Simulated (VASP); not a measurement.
Wanted: the native input for a VASP 6.6.1 run.

```yaml
Task: single point
Functional: PBE
Potentials_or_basis: VASP PAW PBE potentials, release 64 (B, As, Ga_d)
Cutoff: 500 eV
k_mesh: 6 × 4 × 4
Occupations: fermi-dirac, width 0.02 eV
Spin: no spin polarisation
Dipole_correction: no
Further_INCAR_settings: ALGO = Normal; EDIFF = 1e-06; NBANDS = 36
```

The structure of GaBAs2 lies in POSCAR:

```
GaBAs2
1.0
    3.6964605447      0.0000000000      0.0000000000
    0.0000000000      7.5179403033      0.0000000000
    0.0000000000      0.0000000000      5.2636312553
B As Ga
2 4 2
Direct
    0.0000000000      0.6055179338      0.0077063575
    0.5000000000      0.3944820662      0.5077063575
    0.5000000000      0.5985820140      0.7840195028
    0.0000000000      0.4014179860      0.2840195028
    0.5000000000      0.1544243700      0.7081228760
    0.0000000000      0.8455756300      0.2081228760
    0.0000000000      0.1386452130      0.0001512638
    0.5000000000      0.8613547870      0.5001512638
```

One way to write it, as run:

INCAR

```
SYSTEM = GaBAs2
ALGO = Normal
EDIFF = 1E-6
ENCUT = 500
GGA = PE
GGA_COMPAT = .FALSE.
ISIF = 2
ISMEAR = -1
LASPH = .TRUE.
LCHARG = .FALSE.
LREAL = .FALSE.
LWAVE = .FALSE.
NBANDS = 36
NELM = 120
PREC = Accurate
SIGMA = 0.02
```

KPOINTS

```
k-points
0
G
  6 4 4
  0 0 0
```

Potentials or basis: VASP PAW PBE potentials, release 64 (B, As, Ga_d).

The run is started by

```bash
$ cat potpaw_PBE.64/B/POTCAR potpaw_PBE.64/As/POTCAR potpaw_PBE.64/Ga_d/POTCAR > POTCAR
$ mpirun -np 1 vasp_std > vasp.out
```

Results of the run:

```yaml
Pressure: 0.3 GPa
Largest_force: 0.021 eV/Å
Band_gap_on_the_k_mesh: 0.44 eV
```

Caveat: semilocal functionals underestimate gaps, and a narrow one can read as zero.

Run time: 3.9 min on 1 thread of Oxide Virtual Turin-like Processor, on a shared host, peak memory 0.29 GiB.
